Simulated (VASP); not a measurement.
Al3Cu2: single point with PBEsol

The system is Al3Cu2, a slab with vacuum.

```xyz
20
Lattice="4.8278 0.0000 0.0000 0.0000 5.9931 0.0000 0.0000 0.0000 23.9897" Properties=species:S:1:pos:R:3 pbc="T T T"
Cu    3.6209    2.9966    7.7368
Cu    1.2070    2.9966    7.7368
Cu    1.2070    0.0000   10.5224
Cu    3.6209    0.0000   10.5224
Cu    3.6209    2.9966   13.4673
Cu    1.2070    2.9966   13.4673
Cu    1.2070    0.0000   16.2529
Cu    3.6209    0.0000   16.2529
Al    0.0000    0.8965    8.4247
Al    2.4139    5.0966    8.4247
Al    0.0000    4.0155    9.6075
Al    2.4139    1.9776    9.6075
Al    2.4139    3.9671   11.4429
Al    0.0000    2.0260   11.4429
Al    2.4139    0.9706   12.5467
Al    0.0000    5.0225   12.5467
Al    0.0000    1.0189   14.3822
Al    2.4139    4.9742   14.3822
Al    0.0000    3.8931   15.5650
Al    2.4139    2.1000   15.5650
```

```json
{"Program": "VASP 6.6.1", "Task": "single point", "Functional": "PBEsol", "Potentials or basis": "VASP PAW PBE potentials, release 64 (Cu, Al)", "Cutoff": "520 eV", "k mesh": "7 × 6 × 1", "Occupations": "gaussian, width 0.1 eV", "Spin": "no spin polarisation"}
```

The largest force is 0.036 eV/Å and the band gap on the k mesh is zero (bands 62 and 63 overlap by 1.10 eV).

Forces on the atoms (eV/Å):
```
Cu   0.000  0.000 -0.036
Cu   0.000  0.000 -0.036
Cu   0.000  0.000 -0.001
Cu   0.000  0.000 -0.001
Cu   0.000  0.000  0.001
Cu   0.000  0.000  0.001
Cu   0.000  0.000  0.036
Cu   0.000  0.000  0.036
Al   0.000 -0.018 -0.002
Al   0.000  0.018 -0.002
Al   0.000  0.004  0.009
Al   0.000 -0.004  0.009
Al   0.000 -0.013 -0.007
Al   0.000  0.013 -0.007
Al   0.000 -0.013  0.007
Al   0.000  0.013  0.007
Al   0.000  0.004 -0.009
Al   0.000 -0.004 -0.009
Al   0.000 -0.018  0.002
Al   0.000  0.018  0.002
```

Levels at points of the mesh, in eV from the Fermi level:
```csv
k point,band 59,band 60,band 61,band 62,band 63,band 64,band 65,band 66
"(0.00, 0.00, 0.00)",-0.91,-0.71,-0.69,-0.69,0.05,0.27,0.60,0.75
"(0.00, 0.50, 0.00)",-1.30,-1.30,-0.19,-0.19,-0.18,-0.18,0.46,0.46
```

Run time: 38 min on 1 thread of Intel(R) Xeon(R) Platinum 8259CL CPU @ 2.50GHz (Skylake/Cascade Lake) (shared host), peak memory 0.95 GiB.

Caveat: the PAW data sets were made with another functional, which shifts forces and pressure a little.
